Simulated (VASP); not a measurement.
# B3As5 (R3m) in VASP: a series of runs

Runs on B3As5. Level: PBE. Tasks: relaxation of cell and atoms, single point.

Everything below comes from runs of VASP 6.6.1. Logs are shortened: lines on timing, memory, paths and dates and some standing lists are left out, and cuts for length are marked.

**1. The cell of the first run**

Symmetry: R3m, No. 160, trigonal system. The conventional cell has a = 7.210 Å, b = 7.210 Å, c = 8.830 Å, α = 90.00°, β = 90.00°, γ = 120.00°. B (site symmetry m) has 5 As at 2.16 to 2.75 Å within 2.9 Å. As (site symmetry 3m) has 3 As at 2.12 Å and 3 B at 2.75 Å within 2.8 Å. As (site symmetry m) has 1 As at 2.12 Å and 3 B at 2.21 Å within 2.8 Å. As (site symmetry 3m) has 3 B at 2.16 Å within 2.9 Å.

**2. Relaxation of cell and atoms, PBE**

INCAR

```
SYSTEM = B3As5
PREC = Accurate
ENCUT = 500
EDIFF = 1E-7
ISMEAR = 0
SIGMA = 0.2
LREAL = .FALSE.
LASPH = .TRUE.
NELM = 120
ALGO = Normal
ISIF = 3
LWAVE = .FALSE.
LCHARG = .FALSE.
GGA = PE
IBRION = 2
NSW = 36
EDIFFG = -0.08
GGA_COMPAT = .FALSE.
NELMIN = 4
```

KPOINTS

```
Automatic mesh
0
G
  3 3 3
  0 0 0
```

POSCAR

```
B3As5
1.0
    3.6050000000      2.0813477200      2.9433333300
   -3.6050000000      2.0813477200      2.9433333300
    0.0000000000     -4.1626954400      2.9433333300
B As
3 5
Direct
    0.5000000000      0.0000010000      0.5000000000
    0.5000000000      0.5000000000      0.0000010000
    0.0000010000      0.5000000000      0.5000000000
    0.1300000000      0.1300000000      0.1300000000
    0.2500000000      0.7500010000      0.2500000000
    0.7500010000      0.2500000000      0.2500000000
    0.2500000000      0.2500000000      0.7500010000
    0.7300000000      0.7300000000      0.7300000000
```

Potentials or basis: VASP PAW PBE potentials, release 64 (B, As).

On the command line:

```bash
cat potpaw_PBE.64/B/POTCAR potpaw_PBE.64/As/POTCAR > POTCAR
mpirun -np 1 vasp_std > vasp.out
```

OUTCAR:

```text
SYSTEM = B3As5
   PREC = Accurate
   ENCUT = 500
   EDIFF = 1E-7
   ISMEAR = 0
   LREAL = .FALSE.
   LASPH = .TRUE.
   NELM = 120
   ISIF = 3
   GGA = PE
   IBRION = 2
   NSW = 36
   EDIFFG = -0.08
   NELMIN = 4

 ion  position               nearest neighbor table
   1  0.500  0.000  0.500-   8 2.16   5 2.21   6 2.21   7 2.21
   2  0.500  0.500  0.000-   8 2.16   7 2.21   5 2.21   6 2.21
   3  0.000  0.500  0.500-   8 2.16   6 2.21   5 2.21   7 2.21
   4  0.130  0.130  0.130-   7 2.12   6 2.12   5 2.12
   5  0.250  0.750  0.250-   4 2.12   1 2.21   3 2.21   2 2.21
   6  0.750  0.250  0.250-   4 2.12   3 2.21   1 2.21   2 2.21
   7  0.250  0.250  0.750-   4 2.12   2 2.21   3 2.21   1 2.21
   8  0.730  0.730  0.730-   2 2.16   1 2.16   3 2.16

  LATTYP: Found a trigonal (rhomboedric) cell.
 ALAT       =     5.0981608863
 COS(alpha) =    -0.0000309942

  Lattice vectors:

 A1 = (   3.6050000000,   2.0813477200,   2.9433333300)
 A2 = (  -3.6050000000,   2.0813477200,   2.9433333300)
 A3 = (   0.0000000000,  -4.1626954400,   2.9433333300)

Analysis of symmetry for initial positions (statically):
=====================================================================
 Subroutine PRICEL returns:
 Original cell was already a primitive cell.

 Routine SETGRP: Setting up the symmetry group for a
 trigonal (rhombohedral) supercell.

 Subroutine GETGRP returns: Found  6 space group operations
 (whereof  6 operations were pure point group operations)
 out of a pool of 12 trial point group operations.

The static configuration has the point symmetry C_3v.

Analysis of symmetry for dynamics (positions and initial velocities):
=====================================================================
 Subroutine PRICEL returns:
 Original cell was already a primitive cell.

 Routine SETGRP: Setting up the symmetry group for a
 trigonal (rhombohedral) supercell.

 Subroutine GETGRP returns: Found  6 space group operations
 (whereof  6 operations were pure point group operations)
 out of a pool of 12 trial point group operations.

The dynamic configuration has the point symmetry C_3v.

 Subroutine INISYM returns: Found  6 space group operations
 (whereof  6 operations are pure point group operations),
 and found     1 'primitive' translations

----------------------------------------------------------------------------------------

                                     Primitive cell

  volume of cell :     132.5075

  direct lattice vectors                    reciprocal lattice vectors
     3.605000000  2.081347720  2.943333330     0.138696255  0.080076320  0.113250283
    -3.605000000  2.081347720  2.943333330    -0.138696255  0.080076320  0.113250283
     0.000000000 -4.162695440  2.943333330     0.000000000 -0.160152641  0.113250283

  length of vectors
     5.098160886  5.098160886  5.098160886     0.196149165  0.196149165  0.196149165

  position of ions in fractional coordinates (direct lattice)
     0.500000000  0.000001000  0.500000000
     0.500000000  0.500000000  0.000001000
     0.000001000  0.500000000  0.500000000
     0.130000000  0.130000000  0.130000000
     0.250000000  0.750001000  0.250000000
     0.750001000  0.250000000  0.250000000
     0.250000000  0.250000000  0.750001000
     0.730000000  0.730000000  0.730000000

  ion indices of the primitive-cell ions
   primitive index   ion index
                 1           1
                 2           2
                 3           3
                 4           4
                 5           5
                 6           6
                 7           7
                 8           8

----------------------------------------------------------------------------------------

 KPOINTS: Automatic mesh

Automatic generation of k-mesh.
 Grid dimensions read from file:
 generate k-points for:    3    3    3

 Generating k-lattice:

  Cartesian coordinates                     Fractional coordinates (reciprocal lattice)
     0.046232085  0.026692107  0.037750094     0.333333333 -0.000000000  0.000000000
[... 44 lines left out ...]
   LEPSILON=     F    determine dielectric tensor
   LRPA    =     F    only Hartree local field effects (RPA)
 conjugate gradient relaxation of ions
 non-spin polarized calculation
 Gauss-broadening in eV      SIGMA  =   0.20
  energy-cutoff  :      500.00
  volume of cell :      132.51
 maximum number of plane-waves:      3407
 NGX is ok and might be reduce to    40

--------------------------------------- Ionic step        1  -------------------------------------------

 number of electron      34.0000002 magnetization

 Free energy of the ion-electron system (eV)
  ---------------------------------------------------
  ext. energy  EPLUGINS =         0.00000000
  ---------------------------------------------------
  free energy    TOTEN  =       -37.31779994 eV

  energy without entropy =      -37.26373335  energy(sigma->0) =      -37.29076665

------------------------ aborting loop because EDIFF is reached ----------------------------------------

  FORCE on cell =-STRESS in cart. coord.  units (eV):
  Direction    XX          YY          ZZ          XY          YZ          ZX
  --------------------------------------------------------------------------------------
  -------------------------------------------------------------------------------------
  Total       11.3905065     11.3905065     -1.3750045      0.0000000      0.0000000      0.0000000
  in kB      137.7250728    137.7250728    -16.6254758      0.0000000      0.0000000      0.0000000
  external PRESSURE =      86.2748899 kB  Pullay stress =       0.0000000 kB
[... 29 lines left out ...]
--------------------------------------- Ionic step        2  -------------------------------------------

 number of electron      34.0000000 magnetization

 E-fermi :   4.4052     XC(G=0):  -9.5753

 val. band max:        4.4025575663   @ k =   0.3333   0.3333   0.3333
 cond. band min:       4.4211515251   @ k =   0.0000   0.0000   0.0000
 fundamental gap:      0.0185939588
 Fermi energy:         4.4051916391

 k-point     1 :       0.0000    0.0000    0.0000
  band No.  band energies     occupation
      1     -10.2270      2.00000
      2      -6.7782      2.00000
      3      -6.7782      2.00000
      4      -6.7059      2.00000
      5      -4.9991      2.00000
      6      -4.1223      2.00000
[... 216 lines left out ...]
  FREE ENERGIE OF THE ION-ELECTRON SYSTEM (eV)
  ---------------------------------------------------
  free  energy   TOTEN  =       -39.3289635327 eV

  energy  without entropy=      -39.2604671793  energy(sigma->0) =      -39.29471536

 E-fermi :   4.9662     XC(G=0):  -9.7852

 val. band max:        4.8532457037   @ k =  -0.3333   0.3333   0.0000
 cond. band min:       5.0318896397   @ k =   0.3333   0.0000   0.0000
 fundamental gap:      0.1786439359
 Fermi energy:         4.9661709311

 k-point     1 :       0.0000    0.0000    0.0000
  band No.  band energies     occupation
      1     -10.2381      2.00000
      2      -6.6272      2.00000
      3      -6.6272      2.00000
      4      -6.4496      2.00000
      5      -4.5675      2.00000
      6      -3.7736      2.00000
[... 139 lines left out ...]
     21       6.9212      0.00000
     22       7.6598      0.00000

[... ionic steps 4 to 25 ...]

--------------------------------------- Ionic step       26  -------------------------------------------

 number of electron      34.0000003 magnetization

------------------------ aborting loop because EDIFF is reached ----------------------------------------
[... 79 lines left out ...]
--------------------------------------- Ionic step       28  -------------------------------------------

 number of electron      34.0000001 magnetization

 Free energy of the ion-electron system (eV)
  ---------------------------------------------------
  ext. energy  EPLUGINS =         0.00000000
  ---------------------------------------------------
  free energy    TOTEN  =       -40.86663550 eV

  energy without entropy =      -40.82527907  energy(sigma->0) =      -40.84595729

 E-fermi :   6.2754     XC(G=0): -10.1156

 val. band max:        6.1936507391   @ k =   0.3333   0.3333   0.3333
 cond. band min:       6.3862635904   @ k =   0.0000   0.0000   0.0000
 fundamental gap:      0.1926128513
 Fermi energy:         6.2754297759

 k-point     1 :       0.0000    0.0000    0.0000
  band No.  band energies     occupation
      1      -9.6769      2.00000
      2      -5.9731      2.00000
      3      -5.8952      2.00000
      4      -5.8952      2.00000
      5      -5.3665      2.00000
      6      -3.0869      2.00000
[... 174 lines left out ...]
  FREE ENERGIE OF THE ION-ELECTRON SYSTEM (eV)
  ---------------------------------------------------
  free  energy   TOTEN  =       -40.8666355001 eV

  energy  without entropy=      -40.8252790741  energy(sigma->0) =      -40.84595729

 reached required accuracy - stopping structural energy minimisation
```

It took 15 min on 1 thread of Intel Xeon 8259CL, shared host; peak memory 0.25 GiB.

Results:

| Property | Result |
| --- | --- |
| Free energy | -40.8666 eV |
| Relaxed volume | 16.56 Å³/atom |
| Relaxed cell | a = 5.103 Å, b = 5.103 Å, c = 5.103 Å, α = 92.51°, β = 92.51°, γ = 92.51° |
| Space group after relaxing (to 0.1 Å) | R3m (No. 160) |
| Energy gained by relaxing | 443.6 meV/atom |
| Ionic steps | 28 |
| Pressure after relaxing | -0.4 GPa |
| Largest force after relaxing | 0.060 eV/Å |
| Band gap on the k mesh | zero (bands 17 and 18 overlap by 0.48 eV) |

Forces in eV/Å, atoms in the order of the input:
```
B    0.036 -0.021 -0.004
B    0.000  0.041 -0.004
B   -0.036 -0.021 -0.004
As   0.000  0.000  0.001
As   0.003 -0.002  0.023
As  -0.003 -0.002  0.023
As   0.000  0.003  0.023
As   0.000  0.000 -0.060
```

Stress tensor (GPa, compression positive):
```
-0.64  0.00  0.00
 0.00 -0.64  0.00
 0.00  0.00  0.22
```

Step by step:
| step | energy change (eV) | largest force (eV/Å) | pressure (GPa) | volume (Å³) |
| --- | --- | --- | --- | --- |
| 1 | 0.0000 | 6.2827 | 8.63 | 132.51 |
| 2 | -1.4670 | 1.8417 | -7.65 | 150.08 |
| 3 | -2.0112 | 1.2159 | -4.65 | 142.76 |
| 4 | -2.0122 | 1.2198 | -4.51 | 142.56 |
| 5 | -2.3829 | 1.3808 | -0.39 | 134.58 |
| 6 | -2.4633 | 1.4458 | 3.22 | 129.34 |
| 7 | -2.7193 | 0.8177 | 1.27 | 130.39 |
| 8 | -2.7571 | 0.6893 | 0.40 | 130.89 |
| 9 | -2.8394 | 0.8436 | -1.00 | 131.92 |
| 10 | -2.8755 | 0.8645 | -2.16 | 132.98 |
| 11 | -2.9204 | 0.8577 | -1.82 | 132.16 |
| 12 | -3.0612 | 1.0218 | -0.66 | 129.69 |
| 13 | -3.0442 | 2.9046 | 4.53 | 124.68 |
| 14 | -3.1413 | 0.9406 | 0.42 | 128.21 |
| 15 | -3.1822 | 1.4191 | 2.21 | 126.45 |
| 16 | -3.2145 | 1.7485 | 2.36 | 126.51 |
| 17 | -3.2145 | 1.7648 | 2.36 | 126.51 |
| 18 | -3.2850 | 1.1764 | 1.19 | 127.76 |
| 19 | -3.3303 | 0.5781 | -0.57 | 129.93 |
| 20 | -3.3654 | 0.4775 | -0.49 | 130.08 |
| 21 | -3.4282 | 0.6551 | -0.20 | 130.52 |
| 22 | -3.4357 | 0.7318 | -0.05 | 130.73 |
| 23 | -3.4725 | 0.6275 | 0.02 | 130.86 |
| 24 | -3.5295 | 0.3329 | 0.26 | 131.24 |
| 25 | -3.5318 | 0.2648 | 0.34 | 131.33 |
| 26 | -3.5404 | 0.1668 | -0.01 | 132.00 |
| 27 | -3.5414 | 0.2212 | -0.18 | 132.32 |
| 28 | -3.5488 | 0.0597 | -0.36 | 132.48 |

Final structure:
```
B As
1.0
     3.68654    2.12842    2.81407
    -3.68654    2.12842    2.81407
     0.00000   -4.25685    2.81407
B As
3 5
Direct
  0.51434 0.00857 0.51434
  0.51434 0.51434 0.00857
  0.00857 0.51434 0.51434
  0.03452 0.03452 0.03452
  0.28749 0.71722 0.28749
  0.71722 0.28749 0.28749
  0.28749 0.28749 0.71722
  0.74605 0.74605 0.74605
```

Caveat: the k points lie up to 0.41 Å⁻¹ apart in the final cell; semilocal functionals underestimate gaps, and a narrow one can read as zero; the relaxation stopped at a loose force limit of 0.08 eV/Å, so its end isn't a converged minimum.

**3. Single point, PBE**

This run uses another cell than the first one, of 37.40 Å³/atom.

INCAR

```
  PREC = Accurate
  ENCUT = 500
  EDIFF = 1E-6
  ISMEAR = 0
  SIGMA = 0.2
  LREAL = False
  LASPH = True
  NELM = 120
  ALGO = Normal
  ISIF = 2
  LWAVE = False
  LCHARG = False
  GGA = PE
  NBANDS = 27
  GGA_COMPAT = False
```

KPOINTS

```
Automatic mesh
0
Gamma
  3 3 3
```

POSCAR

```
B3As5
1.0
    3.9001031495      2.2517256054      5.6783118688
   -3.9001031495      2.2517256054      5.6783118688
    0.0000000000     -4.5034512042      5.6783118714
B As
3 5
Direct
    0.4404697717      0.1679837720      0.4404697717
    0.4404697717      0.4404697717      0.1679837720
    0.1679837720      0.4404697717      0.4404697717
    0.2529583213      0.7167156133      0.2529583213
    0.2529583213      0.2529583213      0.7167156133
    0.7167156133      0.2529583213      0.2529583213
    0.2539702242      0.2539702242      0.2539702242
    0.4887492744      0.4887492744      0.4887492744
```

Potentials or basis: VASP PAW PBE potentials, release 64 (B, As).

On the command line:

```bash
cat potpaw_PBE.64/B/POTCAR potpaw_PBE.64/As/POTCAR > POTCAR
mpirun -np 1 vasp_std > vasp.out
```

Run time: 94 s. Hardware: 1 thread of Intel Xeon (Emerald Rapids), shared host; peak memory 0.4 GiB.

The run converged. Its results:

```
Free energy            : -38.3748 eV
Pressure               : 0.4 GPa
Largest force          : 0.139 eV/Å
Band gap on the k mesh : 1.59 eV
```

Forces in eV/Å, atoms in the order of the input:
```
B    0.067 -0.039 -0.006
B    0.000  0.078 -0.006
B   -0.067 -0.039 -0.006
As  -0.119  0.069  0.020
As   0.000 -0.138  0.020
As   0.119  0.069  0.020
As   0.000  0.000 -0.137
As   0.000  0.000  0.095
```

Stress tensor (GPa, compression positive):
```
0.40 0.00 0.00
0.00 0.40 0.00
0.00 0.00 0.52
```

Levels at points of the mesh, in eV from the valence-band top:
| k point | band 13 | band 14 | band 15 | band 16 | band 17 | band 18 | band 19 | band 20 | band 21 | band 22 |
| --- | --- | --- | --- | --- | --- | --- | --- | --- | --- | --- |
| (0.00, 0.00, 0.00) | -1.03 | -0.39 | -0.03 | -0.03 | -0.01 | 1.88 | 2.76 | 2.91 | 2.91 | 4.28 |

**4. Relaxation of cell and atoms, PBE**

This run uses another cell than the first one, of 21.20 Å³/atom.

INCAR

```
  PREC = Accurate
  ENCUT = 500
  EDIFF = 1E-7
  ISMEAR = 0
  SIGMA = 0.2
  LREAL = F
  LASPH = T
  NELM = 120
  ALGO = Normal
  ISIF = 3
  LWAVE = F
  LCHARG = F
  GGA = PE
  IBRION = 2
  NSW = 36
  EDIFFG = -0.08
  GGA_COMPAT = F
  NELMIN = 4
```

KPOINTS is that of step 3.

POSCAR

```
B3As5
1.0
    3.3645593100      1.9425292300      4.3255788600
   -3.3645593100      1.9425292300      4.3255788600
    0.0000000000     -3.8850584500      4.3255788600
B As
3 5
Direct
    0.4452308600      0.1372490100      0.4452308600
    0.4452308600      0.4452308600      0.1372490100
    0.1372490100      0.4452308600      0.4452308600
    0.1946093400      0.8276595700      0.1946093400
    0.1946093400      0.1946093400      0.8276595700
    0.8276595700      0.1946093400      0.1946093400
    0.2604615500      0.2604615500      0.2604615500
    0.5092245400      0.5092245400      0.5092245400
```

On the command line:

```bash
cat potpaw_PBE.64/B/POTCAR potpaw_PBE.64/As/POTCAR > POTCAR
mpirun -np 1 vasp_std > vasp.out
```

Run time: 18 min. Hardware: 1 thread of Intel Xeon 8481C, shared host; peak memory 0.26 GiB.

The run converged. Its results:

| Quantity | Value |
| --- | --- |
| Free energy | -38.3464 eV |
| Relaxed volume | 37.16 Å³/atom |
| Relaxed cell | a = 7.273 Å, b = 7.273 Å, c = 7.273 Å, α = 64.22°, β = 64.22°, γ = 64.22° |
| Space group after relaxing (to 0.1 Å) | R3m (No. 160) |
| Energy gained by relaxing | 1423.1 meV/atom |
| Ionic steps | 30 |
| Pressure after relaxing | 0.0 GPa |
| Largest force after relaxing | 0.055 eV/Å |
| Band gap on the k mesh | 1.59 eV |

Forces in eV/Å, atoms in the order of the input:
```
B   -0.041  0.024 -0.026
B    0.000 -0.048 -0.026
B    0.041  0.024 -0.026
As  -0.005  0.003  0.007
As   0.000 -0.006  0.007
As   0.005  0.003  0.007
As   0.000  0.000  0.040
As   0.000  0.000  0.019
```

Step by step:
```tsv
step	energy change (eV)	largest force (eV/Å)	pressure (GPa)	volume (Å³)
1	0.0000	27.9913	24.95	169.63
2	-2.9501	4.3104	-2.20	263.72
3	-3.2731	4.2641	-2.41	257.18
4	-3.5909	4.2143	-2.62	251.01
5	-6.4961	4.8810	-4.18	207.75
6	-7.8683	3.9558	-1.23	188.07
7	-7.7793	4.2389	2.13	181.02
8	-7.9049	4.0310	-0.41	185.91
9	-7.9071	4.0555	-0.13	185.26
10	-9.5209	0.9744	1.93	187.43
11	-9.6120	0.6854	3.61	188.06
12	-9.8817	0.7764	0.62	201.53
13	-9.9937	1.0930	-2.20	220.43
14	-10.1598	1.1131	-1.76	225.32
15	-10.6462	1.1532	-0.17	240.37
16	-10.4410	7.2167	4.64	272.29
17	-10.8416	2.0673	1.43	250.99
18	-10.8524	2.9654	2.06	255.52
19	-10.9482	3.0122	2.09	261.70
20	-11.0701	3.2287	2.34	280.74
21	-11.2322	1.6424	1.27	285.91
22	-11.3198	0.4040	-0.16	294.20
23	-11.3198	0.4181	-0.12	293.93
24	-11.3297	0.3868	-0.06	293.90
25	-11.3525	0.3109	0.15	293.81
26	-11.3680	0.2941	0.57	293.62
27	-11.3784	0.1960	0.34	295.10
28	-11.3843	0.1136	0.00	297.48
29	-11.3843	0.1183	0.01	297.35
30	-11.3849	0.0547	0.04	297.32
```

Final structure:
```yaml
crystal:
  lattice:
    - [3.86626, 2.23219, 5.74183]
    - [-3.86626, 2.23219, 5.74183]
    - [0.00000, -4.46437, 5.74183]
  atoms:
    - { symbol: B, position: [0.44248, 0.16498, 0.44248] }
    - { symbol: B, position: [0.44248, 0.44248, 0.16498] }
    - { symbol: B, position: [0.16498, 0.44248, 0.44248] }
    - { symbol: As, position: [0.25071, 0.72009, 0.25071] }
    - { symbol: As, position: [0.25071, 0.25071, 0.72009] }
    - { symbol: As, position: [0.72009, 0.25071, 0.25071] }
    - { symbol: As, position: [0.25530, 0.25530, 0.25530] }
    - { symbol: As, position: [0.48753, 0.48753, 0.48753] }
```

Levels at points of the mesh, in eV from the valence-band top:
```tsv
k point	band 15	band 16	band 17	band 18	band 19	band 20
(0.00, 0.00, 0.00)	-0.01	-0.01	-0.01	1.92	2.74	2.92
```

Caveat: the volume moved by over 15 % at a fixed basis, so the end points are rough; the relaxation stopped at a loose force limit of 0.08 eV/Å, so its end isn't a converged minimum. A k mesh can miss the band edges.

**5. The runs side by side**

| task | cell | gap on the mesh (eV) | pressure (GPa) | relaxed volume (Å³/atom) | largest force (eV/Å) |
| --- | --- | --- | --- | --- | --- |
| relaxation of cell and atoms | relaxed from a = 5.098 Å, 8 atoms, atomic positions A | none | -0.4 | 16.56 | 0.06 |
| single point | a = 7.247 Å, angles 65.1°, 8 atoms, atomic positions B | 1.59 | 0.4 | - | 0.14 |
| relaxation of cell and atoms | relaxed from a = 5.814 Å, angles 70.7°, 8 atoms, atomic positions C | 1.59 | 0.0 | 37.16 | 0.05 |

Alike in all rows: level PBE; potentials or basis VASP PAW PBE potentials, release 64 (B, As); no spin polarisation; k mesh 3 × 3 × 3; cutoff (eV) 500; smearing gaussian 0.2 eV.

Caveats: some runs use coarse meshes; the relaxation stopped at a loose force limit of 0.08 eV/Å, so its end isn't a converged minimum (at least some runs); semilocal functionals underestimate gaps, and a narrow one can read as zero (at least some runs); the volume moved by over 15 % at a fixed basis, so the end points are rough (at least some runs).

Total energies depend on the potentials used, so only differences within one code and one set of settings carry meaning.

The gap in the log of VASP goes by the Fermi energy; the results here count the filled bands.